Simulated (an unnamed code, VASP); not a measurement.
## TaWC2 in VASP and in the unnamed code

INCAR

```
SYSTEM = TaWC2
ALGO = Normal
EDIFF = 1E-6
ENCUT = 700
GGA = CA
GGA_COMPAT = .FALSE.
ISIF = 2
ISMEAR = -1
LASPH = .TRUE.
LCHARG = .FALSE.
LREAL = .FALSE.
LWAVE = .FALSE.
NBANDS = 26
NELM = 120
PREC = Accurate
SIGMA = 0.05
```

Contents of KPOINTS:

```
k-points
0
G
  10 10 10
  0 0 0
```

POSCAR

```
TaWC2
1.0
    1.5822650862      0.9135211734      5.1354062173
   -1.5822650862      0.9135211734      5.1354062173
    0.0000000000     -1.8270423469      5.1354062173
W Ta C
1 1 2
Direct
    0.0000000000      0.0000000000      0.0000000000
    0.5000000000      0.5000000000      0.5000000000
    0.2509330000      0.2509330000      0.2509330000
    0.7490670000      0.7490670000      0.7490670000
```

File input.yaml:

```yaml
crystal:
  lattice:
    - [1.5822650862, 0.9135211734, 5.1354062173]
    - [-1.5822650862, 0.9135211734, 5.1354062173]
    - [0.0, -1.8270423469, 5.1354062173]
  atoms:
    - { symbol: W, position: [0.0, 0.0, 0.0] }
    - { symbol: Ta, position: [0.5, 0.5, 0.5] }
    - { symbol: C, position: [0.250933, 0.250933, 0.250933] }
    - { symbol: C, position: [0.749067, 0.749067, 0.749067] }
hamiltonian:
  xc: lda
  pseudopotentials: { kind: paw }
kpoints:
  mp_grid: { grid: [10, 10, 10] }
scf:
  occupations: { method: fermi_dirac, width: 0.05 }
output:
  forces: true
  stress: true
  eigenvalues: true
```

Alike in both runs: task single point; functional LDA; k mesh 10 × 10 × 10; occupations fermi-dirac, width 0.05 eV; no spin polarisation.

```csv
,VASP,unnamed code
version,VASP 6.6.1,unnamed code
potentials or method,"VASP PAW LDA potentials, release 64 (W_sv, Ta_sv_GW, C)",unnamed-code PAW
plane-wave cutoff (eV),700,420
valence electrons in the cell,35,35
```

The unnamed code gave:

```
gap on the k mesh at the Fermi level (eV) : none
pressure (GPa)                            : -22.5
rms of the force components (eV/Å)        : 0.032
```

Problem. What did VASP give for the same quantities?

Solution. gap on the k mesh at the Fermi level (eV): none; pressure (GPa): -21.3; rms of the force components (eV/Å): 0.023.

LDA's correlation is that of Perdew and Zunger in VASP and of Perdew and Wang (1992) in the unnamed code. Atom by atom the forces differ by 0.009 eV/Å (rms over components). A gap of «none» marks a metal or a gap that the smearing closes.

Spin-orbit coupling is off throughout.

Cost of the runs:

- unnamed code: 2.5 s of wall time on 2 threads of an Arm Neoverse V2, started by `dft run input.yaml --threads 2 --pin off --max-ram 5632MiB --backend cpu --events-out ev --progress --plain --runs-dir out`.

Each time is that of a single run on a host shared with other jobs, which can slow it. A time includes anything else that the run computed. The unnamed code was a development build.
